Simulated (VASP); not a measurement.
# Al23N24 (a cell with a defect) in VASP: a series of runs

Al23N24 (a cell with a defect) is run at these levels: PBE; tasks: single point, relaxation of the atoms.

Program: VASP 6.6.1. These are calculated values, not measurements. Logs are shortened: lines on timing, memory, paths and dates and some standing lists are left out, and cuts for length are marked.

## (1) The cell of the first run

The cell holds a defect, 47 atoms: a = 8.023 Å, b = 8.023 Å, c = 8.023 Å, α = 85.02°, β = 85.02°, γ = 85.02°.

## (2) Single point, PBE, collinear spin (atoms taken out, then relaxed in part)

File INCAR:

```
ALGO = Normal
EDIFF = 1E-6
ENCUT = 520
GGA = PE
ISIF = 2
ISMEAR = 0
ISPIN = 2
LASPH = T
LCHARG = F
LORBIT = 11
LREAL = Auto
LUSENCCL = F
LWAVE = F
MAGMOM = 0 0 0 0 0 0 0 0 0 0 0 0 0 0 0 0 0 0 0 0 0 0 0 0.25 0 0 0 0 0 0 0 0 0 0 0 0.25 0 0 0.25 0 0 0 0 0 0 0.25 0
NBANDS = 128
NELM = 150
PREC = Accurate
SIGMA = 0.01
```

File KPOINTS:

```
Automatic mesh
0
Gamma
  2 2 2
  0.5 0.5 0.5
```

File POSCAR:

```
Al23N24
1.0
    3.1302084199     -5.4216800216      5.0180433219
    3.1302084199      5.4216800216      5.0180433219
   -6.2604168399      0.0000000000      5.0180433219
Al N
23 24
Direct
    0.9984476786      0.6651143453      0.8317810119
    0.3334907976      0.5039068980      0.6660432933
    0.8372402314      0.4993766266      0.1668241309
    0.1672754783      0.3322504638      0.9985639531
    0.4975622304      0.6688967133      0.3354153156
    0.8327099600      1.0001574642      0.6705735647
    0.1652306198      0.8339421449      0.4989171304
    0.5020819823      0.1642288970      0.8355633799
    0.6655837971      0.8318972865      1.0006088116
    1.0022300466      0.1687486490      0.3308955637
    0.3330841374      0.9997508041      0.1664174708
    0.6635683404      0.4982612835      0.8352781091
    0.9991829348      0.8336349440      0.1653631389
    0.3320298056      0.6658496015      1.0003016107
    0.8315946168      0.6686114425      0.4969016737
    0.1668857385      0.5001004161      0.3330853265
    0.4997519932      0.8335524052      0.6667670828
    0.8334337494      0.1664186599      1.0002190718
    0.1669682774      0.9986964723      0.8325162681
    0.4988838846      0.3313791506      0.1669643160
    0.6647124840      1.0002976493      0.3322172180
    1.0019447758      0.3302350071      0.6649279501
    0.3336309827      0.1655505513      0.4980458173
    0.8074949319      0.4741615986      0.6408282652
    0.1260624119      0.7927290785      0.9593957452
    0.4600343197      0.6280846774      0.7944842974
    0.9614180108      0.6278176307      0.2933676530
    0.2925968157      0.4593728229      0.1264976301
    0.6250683114      0.7942795416      0.4604201207
    0.9611509640      0.1267009864      0.7947513441
    0.2931642968      0.9592634823      0.6260394895
    0.6270867873      0.2917349780      0.9609462083
    0.7927061562      0.9598309634      0.1259301490
    0.1276128749      0.2937534540      0.4584016447
    0.4601034949      0.1267701616      0.2934368282
    0.4390003505      0.2898315498      0.6409680889
    0.7934356272      0.6268221331      0.9611099956
    0.1277766623      0.4601022938      0.7934887998
    0.6231648832      0.4743014222      0.2723336838
    0.9613162412      0.2936045003      0.1257187450
    0.2923854117      0.6279829079      0.4602711670
    0.6269378336      0.9590520784      0.7946495746
    0.9601554664      0.7944433290      0.6267689605
    0.2935808851      0.1254105212      0.9607660355
    0.4587438546      0.7940993688      0.1269142184
    0.8076347555      0.1056670172      0.4564982165
    0.1274327022      0.9602475518      0.2920771879
```

Potentials or basis: VASP PAW PBE potentials, release 64 (Al, N).

Run with:

```
> cat potpaw_PBE.64/Al/POTCAR potpaw_PBE.64/N/POTCAR > POTCAR
> mpirun -np 1 vasp_std > vasp.out
```

OUTCAR:

```text
EDIFF = 1E-6
   ENCUT = 520
   GGA = PE
   ISIF = 2
   ISMEAR = 0
   ISPIN = 2
   LASPH = T
   LORBIT = 11
   LREAL = Auto
   NELM = 150
   PREC = Accurate

 ion  position               nearest neighbor table
   1  0.998  0.665  0.832-  37 1.90  43 1.90  38 1.90  25 1.92  12 3.10  22 3.10  15 3.10  13 3.10
                            19 3.10  14 3.10   6 3.12   2 3.12   3 3.12   7 3.13   4 3.13   9 3.13
   2  0.333  0.504  0.666-  36 1.87  41 1.89  26 1.90  38 1.91  17 3.06  12 3.07  14 3.08  16 3.09
                             5 3.10  22 3.11   7 3.12   1 3.12  23 3.13   4 3.14   8 3.18
   3  0.837  0.499  0.167-  39 1.87  40 1.89  27 1.90  37 1.91  16 3.06  15 3.07  13 3.08  18 3.09
                            10 3.10  12 3.11   4 3.12   1 3.12  20 3.13   9 3.14   5 3.18
   4  0.167  0.332  0.999-  38 1.90  40 1.90  44 1.90  28 1.91  20 3.09  14 3.09  22 3.09  18 3.09
                            19 3.09  16 3.11  10 3.11   3 3.12  11 3.13   8 3.13   1 3.13   2 3.14
   5  0.498  0.669  0.335-  39 1.87  41 1.89  29 1.90  45 1.91  17 3.07  15 3.08  21 3.08  16 3.08
                             2 3.10  14 3.10   7 3.11  11 3.12  20 3.13   9 3.13   3 3.18
   6  0.833  0.000  0.671-  46 1.87  42 1.89  30 1.90  43 1.91  18 3.06  22 3.07  19 3.08  17 3.09
                             8 3.10  15 3.11   9 3.12   1 3.12  21 3.13   7 3.14  10 3.18
   7  0.165  0.834  0.499-  43 1.90  41 1.90  47 1.90  31 1.91  23 3.09  19 3.09  15 3.09  16 3.09
                            13 3.09  17 3.11   5 3.11   2 3.12  11 3.13  10 3.13   1 3.13   6 3.14
   8  0.502  0.164  0.836-  36 1.87  42 1.89  32 1.90  44 1.91  18 3.07  12 3.08  20 3.08  17 3.08
                             6 3.10  19 3.10   9 3.11  11 3.12  23 3.13   4 3.13   2 3.18
   9  0.666  0.832  0.001-  37 1.90  42 1.90  45 1.90  33 1.91  21 3.09  13 3.09  12 3.09  17 3.09
[... 39 lines left out ...]
  34  0.128  0.294  0.458-  22 1.90  10 1.90  16 1.90  23 1.91
  35  0.460  0.127  0.293-  20 1.89  23 1.89  21 1.89  11 1.91
  36  0.439  0.290  0.641-   8 1.87   2 1.87  23 1.88
  37  0.793  0.627  0.961-   9 1.90   1 1.90   3 1.91  12 1.93
  38  0.128  0.460  0.793-   4 1.90   1 1.90   2 1.91  22 1.93
  39  0.623  0.474  0.272-   5 1.87   3 1.87  20 1.88
  40  0.961  0.294  0.126-  10 1.89   3 1.89   4 1.90  18 1.91
  41  0.292  0.628  0.460-   5 1.89   2 1.89   7 1.90  16 1.91
  42  0.627  0.959  0.795-   8 1.89   6 1.89   9 1.90  17 1.91
  43  0.960  0.794  0.627-   7 1.90   1 1.90   6 1.91  15 1.93
  44  0.294  0.125  0.961-  11 1.89   4 1.90   8 1.91  19 1.91
  45  0.459  0.794  0.127-  11 1.89   9 1.90   5 1.91  14 1.91
  46  0.808  0.106  0.456-  10 1.87   6 1.87  21 1.88
  47  0.127  0.960  0.292-  11 1.89   7 1.90  10 1.91  13 1.91

  LATTYP: Found a trigonal (rhomboedric) cell.
 ALAT       =     8.0233146385
 COS(alpha) =     0.0867490897

  Lattice vectors:

 A1 = (   3.1302084199,  -5.4216800216,   5.0180433219)
 A2 = (   3.1302084199,   5.4216800216,   5.0180433219)
 A3 = (  -6.2604168399,   0.0000000000,   5.0180433219)

Analysis of symmetry for initial positions (statically):
=====================================================================
 Subroutine PRICEL returns:
 Original cell was already a primitive cell.

 Routine SETGRP: Setting up the symmetry group for a
 trigonal (rhombohedral) supercell.

 Subroutine GETGRP returns: Found  3 space group operations
 (whereof  1 operations were pure point group operations)
 out of a pool of 12 trial point group operations.

The static configuration has the point symmetry C_1 .
 The point group associated with its full space group is C_3 .

Analysis of symmetry for dynamics (positions and initial velocities):
=====================================================================
 Subroutine PRICEL returns:
 Original cell was already a primitive cell.

 Routine SETGRP: Setting up the symmetry group for a
 trigonal (rhombohedral) supercell.

 Subroutine GETGRP returns: Found  3 space group operations
 (whereof  1 operations were pure point group operations)
 out of a pool of 12 trial point group operations.

The dynamic configuration has the point symmetry C_1 .
 The point group associated with its full space group is C_3 .

Analysis of structural, dynamic, and magnetic symmetry:
=====================================================================
 Subroutine PRICEL returns:
 Original cell was already a primitive cell.

 Routine SETGRP: Setting up the symmetry group for a
 trigonal (rhombohedral) supercell.

 Subroutine GETGRP returns: Found  3 space group operations
 (whereof  1 operations were pure point group operations)
 out of a pool of 12 trial point group operations.

[... 160 lines left out ...]
   ISTART =      0    job   : 0-new  1-cont  2-samecut
   ICHARG =      2    charge: 1-file 2-atom 10-const
   ISPIN  =      2    spin polarized calculation?
   LNONCOLLINEAR =      F non collinear calculations
   LSORBIT =      F    spin-orbit coupling
   LASPH  =      T    aspherical Exc in radial PAW
   ENCUT  =  520.0 eV  38.22 Ry    6.18 a.u.  14.92 14.92 14.92*2*pi/ulx,y,z
   NELM   =    150;   NELMIN=  2; NELMDL= -5     # of ELM steps
   EDIFF  = 0.1E-05   stopping-criterion for ELM
   LREAL  =      T    real-space projection
   EDIFFG = 0.1E-04   stopping-criterion for IOM
   NSW    =      0    number of steps for IOM
   IBRION =     -1    ionic relax: 0-MD 1-quasi-New 2-CG
   NFREE  =      0    steps in history (QN), initial steepest desc. (CG)
   ISIF   =      2    stress and relaxation
   ISYM   =      2    0-nonsym 1-usesym 2-fastsym
   POTIM  = 0.5000    time-step for ionic-motion
   TEBEG  =    0.0;   TEEND  =   0.0 temperature during run
   PSTRESS=    0.0 pullay stress
   NELECT =     189.0000    total number of electrons
   NUPDOWN=      -1.0000    fix difference up-down
   EMIN   =  10.00;   EMAX   =-10.00  energy-range for DOS
   EFERMI =   0.00;   METHOD = LEGACY
   ISMEAR =     0;   SIGMA  =   0.01  broadening in eV -4-tet -1-fermi 0-gaus
   EFERMI_NEDOS =   21; number of points for ismear=-14 and -15
   IALGO  =     38    algorithm
   IMIX   =      4    mixing-type and parameters
     AMIX     =   0.40;   BMIX     =  1.00
     AMIX_MAG =   1.60;   BMIX_MAG =  1.00
  volume/ion in A,a.u.               =      10.87        73.37
  Fermi-wavevector in a.u.,A,eV,Ry     =   1.175162  2.220735 18.789732  1.381006
  Thomas-Fermi vector in A             =   2.311547
   LORBIT       =     11    0 simple, 1 ext, 2 COOP (PROOUT), +10 PAW based schemes
   GGA     = PE    functional components
   LHFCALC =     F    Hartree Fock is set to
   AEXX    =    0.0000 exact exchange contribution
   IVDW    =     0    specifies the selected vdW correction
   LEPSILON=     F    determine dielectric tensor
   LRPA    =     F    only Hartree local field effects (RPA)
 spin polarized calculation
 Gauss-broadening in eV      SIGMA  =   0.01
  energy-cutoff  :      520.00
  volume of cell :      510.97
 maximum number of plane-waves:     13777
   NGX = 29   NGY = 29   NGZ = 29

 number of electron     188.9999972 magnetization       3.0003014

 Free energy of the ion-electron system (eV)
  ---------------------------------------------------
  ext. energy  EPLUGINS =         0.00000000
  ---------------------------------------------------
  free energy    TOTEN  =      -344.55104705 eV

  energy without entropy =     -344.55104705  energy(sigma->0) =     -344.55104705

 E-fermi :   5.6942     XC(G=0): -10.6755

 val. band max:        5.5971726238   @ k =  -0.2500   0.2500   0.2500
 cond. band min:       6.3346797854   @ k =  -0.2500   0.2500   0.2500
 fundamental gap:      0.7375071616
 Fermi energy:         5.6941846660

 spin component 1

 k-point     1 :       0.2500    0.2500    0.2500
  band No.  band energies     occupation
      1      -9.3095      1.00000
      2      -8.6351      1.00000
      3      -8.5830      1.00000
      4      -8.5183      1.00000
      5      -8.1584      1.00000
      6      -8.0998      1.00000
[... 207 lines left out ...]
    105      11.7241      0.00000
    106      11.7765      0.00000
 Fermi energy:         5.6941846660

 spin component 2

 k-point     1 :       0.2500    0.2500    0.2500
  band No.  band energies     occupation
      1      -9.2287      1.00000
      2      -8.5558      1.00000
      3      -8.5071      1.00000
      4      -8.4100      1.00000
      5      -8.0686      1.00000
      6      -8.0227      1.00000
[... 207 lines left out ...]
    105      11.7618      0.00000
    106      11.8123      0.00000
 [bands above 106 left out]

------------------------ aborting loop because EDIFF is reached ----------------------------------------

  FORCE on cell =-STRESS in cart. coord.  units (eV):
  Direction    XX          YY          ZZ          XY          YZ          ZX
  --------------------------------------------------------------------------------------
  -------------------------------------------------------------------------------------
  Total        3.7247981      3.7247981      4.0656197     -0.0000020      0.0000000     -0.0000000
  in kB       11.6793999     11.6793999     12.7480728     -0.0000064      0.0000000     -0.0000000
  external PRESSURE =      12.0356242 kB  Pullay stress =       0.0000000 kB

 VOLUME and BASIS-vectors are now :
 -----------------------------------------------------------------------------
  energy-cutoff  :      520.00
  volume of cell :      510.97
      direct lattice vectors                 reciprocal lattice vectors
     3.130208420 -5.421680022  5.018043322     0.053244591 -0.092222337  0.066426954
     3.130208420  5.421680022  5.018043322     0.053244591  0.092222337  0.066426954
    -6.260416840  0.000000000  5.018043322    -0.106489182  0.000000000  0.066426954

 POSITION                                       TOTAL-FORCE (eV/Angst)
 -----------------------------------------------------------------------------------
      0.00000     -1.80723     12.52174         0.000000      0.000000     -0.000219
     -1.54848      0.92394      7.54433         0.007313      0.002432      0.008018
      3.13950     -1.83179      7.54433        -0.001550     -0.007550      0.008018
     -4.68781      0.89444      7.51748         0.006919     -0.002244      0.003372
      1.55142      0.92892      7.53647        -0.005885     -0.001751      0.007373
     -1.59102     -4.51383      7.54433        -0.005763      0.005117      0.008018
[... 39 lines left out ...]
      0.00096     -3.80584      6.87372        -0.000181     -0.009304     -0.009906
      1.57614      4.51526      6.92368        -0.011636     -0.000120     -0.001225
 -----------------------------------------------------------------------------------
    total drift:                                0.000002     -0.000001      0.028072

  FREE ENERGIE OF THE ION-ELECTRON SYSTEM (eV)
  ---------------------------------------------------
  free  energy   TOTEN  =      -344.5510470523 eV

  energy  without entropy=     -344.5510470523  energy(sigma->0) =     -344.55104705

 total charge

# of ion       s       p       d       tot
------------------------------------------
    1        0.365   0.428   0.000   0.794
    2        0.369   0.440   0.000   0.810
    3        0.369   0.440   0.000   0.810
    4        0.367   0.433   0.000   0.800
    5        0.370   0.442   0.000   0.812
    6        0.369   0.440   0.000   0.810
[... 39 lines left out ...]
   46        1.252   2.490   0.000   3.742
   47        1.224   2.622   0.000   3.846
--------------------------------------------------
tot         37.922  72.510   0.000 110.432

 magnetization (x)

# of ion       s       p       d       tot
------------------------------------------
    1        0.002   0.004   0.000   0.006
    2       -0.002  -0.002   0.000  -0.004
    3       -0.002  -0.002   0.000  -0.004
    4        0.000   0.001   0.000   0.001
    5       -0.002  -0.002   0.000  -0.003
    6       -0.002  -0.002   0.000  -0.004
[... 39 lines left out ...]
   46        0.016   0.403   0.000   0.419
   47        0.001   0.029   0.000   0.031
--------------------------------------------------
tot          0.058   1.945   0.000   2.004
```

Run time: 1.9 min. Hardware: 1 × NVIDIA H100 80GB with 1 thread of AMD EPYC 7R13 (Zen 3), shared host; peak memory 1.5 GiB.

What came out:

```
Free energy                                           : -344.5510 eV
Pressure                                              : 1.2 GPa
Largest force                                         : 0.020 eV/Å
Band gap on the k mesh                                : 0.74 eV
Net moment                                            : 3.00 μB per cell
Site moments                                          : Al +0.01, -0.00, +0.00 (each value once); N +0.41, +0.00, +0.01, +0.42, +0.06, +0.03 (each value once) μB
Valence electrons inside the program's atomic spheres : Al 0.79, 0.81, 0.80 (each value once); N 3.74, 3.85, 3.86, 3.84 (each value once)
```

Forces in eV/Å, atoms in the order of the input:
```
Al   0.000  0.000  0.000
Al   0.007  0.002  0.008
Al  -0.002 -0.008  0.008
Al   0.007 -0.002  0.003
Al  -0.006 -0.002  0.007
Al  -0.006  0.005  0.008
Al  -0.002  0.007  0.003
Al   0.004 -0.004  0.007
Al  -0.005 -0.005  0.003
Al   0.001  0.006  0.007
Al   0.000  0.000 -0.020
Al  -0.004  0.001  0.000
Al   0.010 -0.005  0.002
Al  -0.001  0.011  0.002
Al   0.002  0.003  0.000
Al  -0.005  0.000  0.001
Al   0.002 -0.004  0.001
Al   0.002  0.004  0.001
Al  -0.009 -0.006  0.002
Al   0.007  0.007  0.007
Al   0.003 -0.009  0.007
Al   0.001 -0.003  0.000
Al  -0.009  0.002  0.007
N    0.000  0.000  0.006
N    0.000  0.000  0.006
N   -0.007  0.000 -0.004
N    0.004  0.006 -0.004
N    0.003  0.002  0.003
N    0.007 -0.005  0.000
N    0.003 -0.006 -0.004
N   -0.004  0.002  0.003
N    0.001  0.008  0.000
N    0.000 -0.004  0.003
N   -0.008 -0.003  0.000
N    0.000  0.000 -0.001
N   -0.008  0.005 -0.010
N    0.009  0.000 -0.009
N   -0.004  0.008 -0.009
N    0.008  0.004 -0.010
N    0.004 -0.004 -0.004
N    0.001  0.005 -0.004
N   -0.005 -0.002 -0.004
N   -0.005 -0.008 -0.009
N    0.006  0.010 -0.001
N    0.006 -0.010 -0.001
N    0.000 -0.009 -0.010
N   -0.012  0.000 -0.001
```

Stress tensor (GPa, compression positive):
```
1.17 0.00 0.00
0.00 1.17 0.00
0.00 0.00 1.27
```

Caveat: the cell differs from its parent crystal (atoms taken out, then relaxed in part).

[end of part 1 of 3]
